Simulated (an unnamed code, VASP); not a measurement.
**K2MnRu2 in VASP and in the unnamed code**

File INCAR:

```
SYSTEM = K2MnRu2
PREC     = Accurate       ! precision mode
ENCUT    = 500            ! plane-wave cutoff, eV
EDIFF    = 1E-6           ! SCF threshold, eV
ISMEAR   = 0              ! smearing method
SIGMA    = 0.0138         ! smearing width, eV
LREAL    = .False.        ! projectors in reciprocal space
LASPH    = .True.         ! aspherical terms in the spheres
NELM     = 120            ! most SCF steps
ALGO     = Normal         ! electronic algorithm
ISIF     = 2              ! what is computed and relaxed
LWAVE    = .False.        ! write WAVECAR
LCHARG   = .True.         ! write CHGCAR
GGA      = PE             ! functional
LELF     = .True.         ! ELF
LVHAR    = .True.       
NBANDS   = 70             ! bands
GGA_COMPAT= .False.
```

Contents of KPOINTS:

```
regular mesh
0
Gamma
  5 5 5
  0 0 0
```

POSCAR

```
K2MnRu2
1.0
    0.0000000000      0.0000000000      5.9192540000
    6.6406010000      0.0000000000      0.0000000000
    3.3203000000      6.0524110000     -2.9596270000
Mn Ru K
2 4 4
Direct
    0.2500000000      0.0000000000      0.0000000000
    0.7500000000      0.0000000000      0.0000000000
    0.8965000000      0.2988000000      0.7930000000
    0.1035000000      0.7012000000      0.2070000000
    0.6035000000      0.0918000000      0.2070000000
    0.3965000000      0.9082000000      0.7930000000
    0.1478000000      0.1972000000      0.2956000000
    0.8522000000      0.8028000000      0.7044000000
    0.3522000000      0.4928000000      0.7044000000
    0.6478000000      0.5072000000      0.2956000000
```

Input for the unnamed code:

```yaml
crystal:
  lattice:
    - [0.0, 0.0, 5.919254]
    - [6.640601, 0.0, 0.0]
    - [3.3203, 6.052411, -2.959627]
  atoms:
    - { symbol: Mn, position: [0.25, 0.0, 0.0] }
    - { symbol: Mn, position: [0.75, 0.0, 0.0] }
    - { symbol: Ru, position: [0.8965, 0.2988, 0.793] }
    - { symbol: Ru, position: [0.1035, 0.7012, 0.207] }
    - { symbol: Ru, position: [0.6035, 0.0918, 0.207] }
    - { symbol: Ru, position: [0.3965, 0.9082, 0.793] }
    - { symbol: K, position: [0.1478, 0.1972, 0.2956] }
    - { symbol: K, position: [0.8522, 0.8028, 0.7044] }
    - { symbol: K, position: [0.3522, 0.4928, 0.7044] }
    - { symbol: K, position: [0.6478, 0.5072, 0.2956] }
  symmetry: { tolerance: 0.0003 }
kpoints:
  mp_grid: { grid: [5, 5, 5], shift: [0, 0, 0] }
  band_path:
    path:
      - [0.0, 0.0, 0.0]
      - [0.0, 0.0, 0.5]
      - [0.0, 0.34952375, 0.67476187]
      - [0.0, 0.65047625, 0.32523813]
      - [0.0, 0.0, 0.0]
      - [0.61956034, 0.0, -0.30978017]
      - [0.38043966, 0.0, 0.30978017]
      - [0.0, 0.0, 0.5]
      - [0.0, 0.0, 0.0]
      - [0.5, 0.5, 0.0]
      - [0.5, 0.5, 0.25]
    npoints: 6
magnetization:
  spin_polarized: false
scf:
  occupations: { method: gaussian, width: 0.0138 }
  lower_state_search: "off"
  max_iter: 200
hamiltonian:
  pseudopotentials: { kind: paw }
  xc: pbe
basis:
  ecutwfc: 420
  fft_grid_basis: typed
output:
  forces: true
  stress: true
  eigenvalues: true
  bader: true
  populations: true
  elf: true
  write_potential: true
  volumetric_format: npy
  dos:
    e_range: [-12, 8]
    de: 0.05
    projected: { site_lists: { K: [K], Mn: [Mn], Ru: [Ru] } }
checkpoint:
  read: saved_state
```

Alike in both runs: task single point; functional PBE; k mesh 5 × 5 × 5; occupations gaussian, width 0.0138 eV; no spin polarisation.

```csv
,VASP,unnamed code
version,VASP 6.6.1,unnamed code
potentials or method,"VASP PAW PBE potentials, release 64 (Mn_pv, Ru_pv, K_sv)",PAW plane waves
plane-wave cutoff (eV),500,420
valence electrons in the cell,118,130
```

|  | VASP | unnamed code | unnamed code less VASP |
| --- | --- | --- | --- |
| pressure (GPa) | 0.0 | -0.1 | -0.16 |
| traceless stress, the component that is largest in VASP (GPa) | -0.58 | -0.56 | +0.015 |
| rms of the force components (eV/Å) | 1.153 | 1.163 | +0.0106 |

Atom by atom the forces differ by 0.011 eV/Å (rms over components). The functional is the same, so the differences come from potentials, cutoffs and numerics. VASP's potentials hold 118 valence electrons a cell and the unnamed code's 130, so a difference there can come from the potentials and not from the codes.
